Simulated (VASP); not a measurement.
# C (P6_3/mmc) in VASP: single point with r2SCAN

Aim: the single point of C with r2SCAN.

All numbers are computed with VASP 6.6.1; they aren't measurements. Logs are shortened: lines on timing, memory, paths and dates and some standing lists are left out, and cuts for length are marked.

### 1 The cell of the first run

Symmetry: P6_3/mmc, No. 194, hexagonal system. Conventional cell: a = 2.503 Å, b = 2.503 Å, c = 4.169 Å, α = 90.00°, β = 90.00°, γ = 120.00°. C (site symmetry 3m) has 4 C at 1.54 to 1.56 Å within 2.0 Å.

### 2 Single point, r2SCAN

Contents of POSCAR:

```
C
1.0
    2.5031953547      0.0000000000      0.0000000000
   -1.2515976774      2.1678307678      0.0000000000
    0.0000000000      0.0000000000      4.1688692743
C
4
Direct
    0.3333333333      0.6666666667      0.0002313159
    0.6666666667      0.3333333333      0.5002313159
    0.3333333333      0.6666666667      0.3747686841
    0.6666666667      0.3333333333      0.8747686841
```

Contents of INCAR.step1:

```
PREC = Accurate
ENCUT = 1430
ISMEAR = 0
SIGMA = 0.01
LREAL = F
LASPH = T
NELM = 120
NBANDS = 16
GGA = PE
ALGO = Normal
EDIFF = 1E-5
LWAVE = T
LCHARG = F
GGA_COMPAT = F
```

Contents of INCAR.step2:

```
PREC = Accurate
ENCUT = 1430
EDIFF = 1E-6
ISMEAR = 0
SIGMA = 0.01
LREAL = F
LASPH = T
NELM = 120
ALGO = Normal
ISIF = 2
LWAVE = F
LCHARG = F
METAGGA = R2SCAN
LMIXTAU = T
NBANDS = 16
ISTART = 1
GGA_COMPAT = F
```

Contents of KPOINTS:

```
regular mesh
0
Gamma
  12 12 6
```

Potentials or basis: VASP PAW PBE potentials, release 64 (C_h).

The run is started by

```
cat potpaw_PBE.64/C_h/POTCAR > POTCAR
cp INCAR.step1 INCAR
mpirun -np 1 vasp_std > vasp.out
cp INCAR.step2 INCAR
mpirun -np 1 vasp_std > vasp.out
```

OUTCAR:

```text
PREC = Accurate
   ENCUT = 1430
   EDIFF = 1E-6
   ISMEAR = 0
   LREAL = F
   LASPH = T
   NELM = 120
   ISIF = 2
   METAGGA = R2SCAN
   ISTART = 1

 ion  position               nearest neighbor table
   1  0.333  0.667  0.000-
   2  0.667  0.333  0.500-
   3  0.333  0.667  0.375-
   4  0.667  0.333  0.875-

  LATTYP: Found a hexagonal cell.
 ALAT       =     2.5031953547
 C/A-ratio  =     1.6654190679

  Lattice vectors:

 A1 = (   2.5031953547,   0.0000000000,   0.0000000000)
 A2 = (  -1.2515976774,   2.1678307678,   0.0000000000)
 A3 = (   0.0000000000,   0.0000000000,   4.1688692743)

Analysis of symmetry for initial positions (statically):
=====================================================================
 Subroutine PRICEL returns:
 Original cell was already a primitive cell.

 Routine SETGRP: Setting up the symmetry group for a
 hexagonal supercell.

 Subroutine GETGRP returns: Found 24 space group operations
 (whereof  6 operations were pure point group operations)
 out of a pool of 24 trial point group operations.

The static configuration has the point symmetry C_3v.
 The point group associated with its full space group is D_6h.

Analysis of symmetry for dynamics (positions and initial velocities):
=====================================================================
 Subroutine PRICEL returns:
 Original cell was already a primitive cell.

 Routine SETGRP: Setting up the symmetry group for a
 hexagonal supercell.

 Subroutine GETGRP returns: Found 24 space group operations
 (whereof  6 operations were pure point group operations)
 out of a pool of 24 trial point group operations.

The dynamic configuration has the point symmetry C_3v.
 The point group associated with its full space group is D_6h.

 Subroutine INISYM returns: Found 24 space group operations
 (whereof  6 operations are pure point group operations),
 and found     1 'primitive' translations

----------------------------------------------------------------------------------------

                                     Primitive cell

  volume of cell :      22.6224

  direct lattice vectors                    reciprocal lattice vectors
     2.503195355  0.000000000  0.000000000     0.399489396  0.230645310  0.000000000
    -1.251597677  2.167830768  0.000000000     0.000000000  0.461290620  0.000000000
     0.000000000  0.000000000  4.168869274     0.000000000  0.000000000  0.239873197

  length of vectors
     2.503195355  2.503195355  4.168869274     0.461290620  0.461290620  0.239873197

  position of ions in fractional coordinates (direct lattice)
     0.333333333  0.666666667  0.000231316
     0.666666667  0.333333333  0.500231316
     0.333333333  0.666666667  0.374768684
     0.666666667  0.333333333  0.874768684

  ion indices of the primitive-cell ions
   primitive index   ion index
                 1           1
                 2           2
                 3           3
                 4           4

----------------------------------------------------------------------------------------

 KPOINTS: regular mesh

Automatic generation of k-mesh.
 Grid dimensions read from file:
 generate k-points for:   12   12    6

 Generating k-lattice:

  Cartesian coordinates                     Fractional coordinates (reciprocal lattice)
     0.033290783  0.019220443  0.000000000     0.083333333  0.000000000  0.000000000
     0.000000000  0.038440885  0.000000000     0.000000000  0.083333333  0.000000000
     0.000000000  0.000000000  0.039978866     0.000000000  0.000000000  0.166666667

  Length of vectors
     0.038440885  0.038440885  0.039978866

  Shift w.r.t. Gamma in fractional coordinates (k-lattice)
     0.000000000  0.000000000  0.000000000

 Subroutine IBZKPT returns following result:
 ===========================================

 Found     76 irreducible k-points:

 Following reciprocal coordinates:
            Coordinates               Weight
  0.000000  0.000000  0.000000      1.000000
  0.083333 -0.000000  0.000000      6.000000
  0.166667 -0.000000  0.000000      6.000000
  0.250000 -0.000000  0.000000      6.000000
  0.333333 -0.000000  0.000000      6.000000
  0.416667 -0.000000  0.000000      6.000000
[... 16 lines left out ...]
  0.250000 -0.000000  0.166667     12.000000
  0.333333 -0.000000  0.166667     12.000000
 [... further k-points ...]
   k-points           NKPTS =     76   k-points in BZ     NKDIM =     76   number of bands    NBANDS=     16
   number of dos      NEDOS =    301   number of ions     NIONS =      4
   total plane-waves  NPLWV =  55296
   dimension x,y,z NGX =    32 NGY =   32 NGZ =   54
   dimension x,y,z NGXF=    64 NGYF=   64 NGZF=  108
   ions per type =               4
   NGX,Y,Z   is equivalent  to a cutoff of  21.25, 21.25, 21.53 a.u.
   NGXF,Y,Z  is equivalent  to a cutoff of  42.50, 42.50, 43.07 a.u.
 SYSTEM =  unknown system
   PREC   = accura    normal or accurate (medium, high low for compatibility)
   ISTART =      1    job   : 0-new  1-cont  2-samecut
   ICHARG =      0    charge: 1-file 2-atom 10-const
   ISPIN  =      1    spin polarized calculation?
   LNONCOLLINEAR =      F non collinear calculations
   LSORBIT =      F    spin-orbit coupling
   LASPH  =      T    aspherical Exc in radial PAW
   ENCUT  = 1430.0 eV 105.10 Ry   10.25 a.u.   7.72  7.72 12.85*2*pi/ulx,y,z
   NELM   =    120;   NELMIN=  2; NELMDL=  0     # of ELM steps
   EDIFF  = 0.1E-05   stopping-criterion for ELM
   LREAL  =      F    real-space projection
   EDIFFG = 0.1E-04   stopping-criterion for IOM
   NSW    =      0    number of steps for IOM
   IBRION =     -1    ionic relax: 0-MD 1-quasi-New 2-CG
   NFREE  =      0    steps in history (QN), initial steepest desc. (CG)
   ISIF   =      2    stress and relaxation
   ISYM   =      2    0-nonsym 1-usesym 2-fastsym
   POTIM  = 0.5000    time-step for ionic-motion
   TEBEG  =    0.0;   TEEND  =   0.0 temperature during run
   PSTRESS=    0.0 pullay stress
   NELECT =      16.0000    total number of electrons
   NUPDOWN=      -1.0000    fix difference up-down
   EMIN   =  10.00;   EMAX   =-10.00  energy-range for DOS
   EFERMI =   0.00;   METHOD = LEGACY
   ISMEAR =     0;   SIGMA  =   0.01  broadening in eV -4-tet -1-fermi 0-gaus
   EFERMI_NEDOS =   21; number of points for ismear=-14 and -15
   IALGO  =     38    algorithm
   IMIX   =      4    mixing-type and parameters
     AMIX     =   0.40;   BMIX     =  1.00
     AMIX_MAG =   1.60;   BMIX_MAG =  1.00
  volume/ion in A,a.u.               =       5.66        38.17
  Fermi-wavevector in a.u.,A,eV,Ry     =   1.458597  2.756349 28.946471  2.127506
  Thomas-Fermi vector in A             =   2.575263
   LORBIT       =      0    0 simple, 1 ext, 2 COOP (PROOUT), +10 PAW based schemes
   METAGGA = R2SCAN    functional components
   LHFCALC =     F    Hartree Fock is set to
   AEXX    =    0.0000 exact exchange contribution
   IVDW    =     0    specifies the selected vdW correction
   LEPSILON=     F    determine dielectric tensor
   LRPA    =     F    only Hartree local field effects (RPA)
 non-spin polarized calculation
 Gauss-broadening in eV      SIGMA  =   0.01
  energy-cutoff  :     1430.00
  volume of cell :       22.62
 maximum number of plane-waves:      2808
 NGX is ok and might be reduce to    32

 number of electron      16.0000000 magnetization

 Free energy of the ion-electron system (eV)
  ---------------------------------------------------
  ext. energy  EPLUGINS =         0.00000000
  ---------------------------------------------------
  free energy    TOTEN  =       -39.33420615 eV

  energy without entropy =      -39.33420615  energy(sigma->0) =      -39.33420615

 E-fermi :  11.3222     XC(G=0): -14.2789

 val. band max:       11.2567367656   @ k =   0.0000   0.0000   0.0000
 cond. band min:      14.8465089799   @ k =   0.3333   0.3333   0.0000
 fundamental gap:      3.5897722143
 Fermi energy:        11.3222223844

 k-point     1 :       0.0000    0.0000    0.0000
  band No.  band energies     occupation
      1     -11.7779      2.00000
      2      -6.0363      2.00000
      3      -3.1170      2.00000
      4       7.9874      2.00000
      5       7.9874      2.00000
      6      10.7569      2.00000
[... 8 lines left out ...]
     15      25.9481      0.00000
     16      30.1859      0.00000

 k-point     2 :       0.0833   -0.0000    0.0000
  band No.  band energies     occupation
      1     -11.5972      2.00000
      2      -5.8714      2.00000
      3      -2.9518      2.00000
      4       7.0731      2.00000
      5       7.6130      2.00000
      6      10.4706      2.00000
[... 8 lines left out ...]
     15      26.1906      0.00000
     16      29.4141      0.00000

 k-point     3 :       0.1667   -0.0000    0.0000
  band No.  band energies     occupation
      1     -11.0574      2.00000
      2      -5.3785      2.00000
      3      -2.4698      2.00000
      4       4.9465      2.00000
      5       6.7598      2.00000
      6       8.6328      2.00000
[... 8 lines left out ...]
     15      26.9368      0.00000
     16      27.2351      0.00000

 k-point     4 :       0.2500   -0.0000    0.0000
  band No.  band energies     occupation
      1     -10.1664      2.00000
      2      -4.5635      2.00000
      3      -1.7405      2.00000
      4       2.4615      2.00000
      5       5.8361      2.00000
      6       6.4011      2.00000
[... 8 lines left out ...]
     15      26.8269      0.00000
     16      27.6567      0.00000
[... 324 lines left out ...]
 k-point    22 :       0.1667   -0.0000    0.1667
  band No.  band energies     occupation
      1     -10.8623      2.00000
      2      -6.4557      2.00000
      3      -1.0781      2.00000
      4       5.1178      2.00000
      5       6.9229      2.00000
      6       8.0648      2.00000
[... 8 lines left out ...]
     15      26.7904      0.00000
     16      27.5405      0.00000

 k-point    23 :       0.2500   -0.0000    0.1667
  band No.  band energies     occupation
      1      -9.9728      2.00000
      2      -5.6188      2.00000
      3      -0.4308      2.00000
      4       2.6779      2.00000
      5       5.8116      2.00000
      6       6.0030      2.00000
[... 8 lines left out ...]
     15      26.0147      0.00000
     16      27.6871      0.00000

 k-point    24 :       0.3333   -0.0000    0.1667
  band No.  band energies     occupation
      1      -8.7530      2.00000
      2      -4.4810      2.00000
      3      -0.6149      2.00000
      4       1.2915      2.00000
      5       3.4972      2.00000
      6       5.2463      2.00000
[... 8 lines left out ...]
     15      26.6693      0.00000
     16      29.2560      0.00000

 [... further k-points ...]

------------------------ aborting loop because EDIFF is reached ----------------------------------------

  FORCE on cell =-STRESS in cart. coord.  units (eV):
  Direction    XX          YY          ZZ          XY          YZ          ZX
  --------------------------------------------------------------------------------------
  -------------------------------------------------------------------------------------
  Total       -0.0859565     -0.0859565     -0.0832969      0.0000000      0.0000000     -0.0000000
  in kB       -6.0876689     -6.0876689     -5.8993080      0.0000000      0.0000000     -0.0000000
  external PRESSURE =      -6.0248819 kB  Pullay stress =       0.0000000 kB

 VOLUME and BASIS-vectors are now :
 -----------------------------------------------------------------------------
  energy-cutoff  :     1430.00
  volume of cell :       22.62
      direct lattice vectors                 reciprocal lattice vectors
     2.503195355  0.000000000  0.000000000     0.399489396  0.230645310  0.000000000
    -1.251597677  2.167830768  0.000000000     0.000000000  0.461290620  0.000000000
     0.000000000  0.000000000  4.168869274     0.000000000  0.000000000  0.239873197

 POSITION                                       TOTAL-FORCE (eV/Angst)
 -----------------------------------------------------------------------------------
     -0.00000      1.44522      0.00096         0.000000     -0.000000     -0.001946
      1.25160      0.72261      2.08540        -0.000000      0.000000     -0.001946
     -0.00000      1.44522      1.56236         0.000000     -0.000000      0.001946
      1.25160      0.72261      3.64680        -0.000000      0.000000      0.001946
 -----------------------------------------------------------------------------------
    total drift:                               -0.000000      0.000000     -0.000300

  FREE ENERGIE OF THE ION-ELECTRON SYSTEM (eV)
  ---------------------------------------------------
  free  energy   TOTEN  =       -39.3342061536 eV

  energy  without entropy=      -39.3342061536  energy(sigma->0) =      -39.33420615
```

It took 8.7 min on 1 thread of AMD EPYC 7R43 (Zen 3), shared host; peak memory 0.24 GiB.

What came out:

```yaml
Free_energy: -39.3342 eV
Pressure: -0.6 GPa
Band_gap_on_the_k_mesh: 3.59 eV (least direct gap 5.24 eV)
```

Caveat: the PAW data sets were made with another functional, which shifts forces and pressure a little.
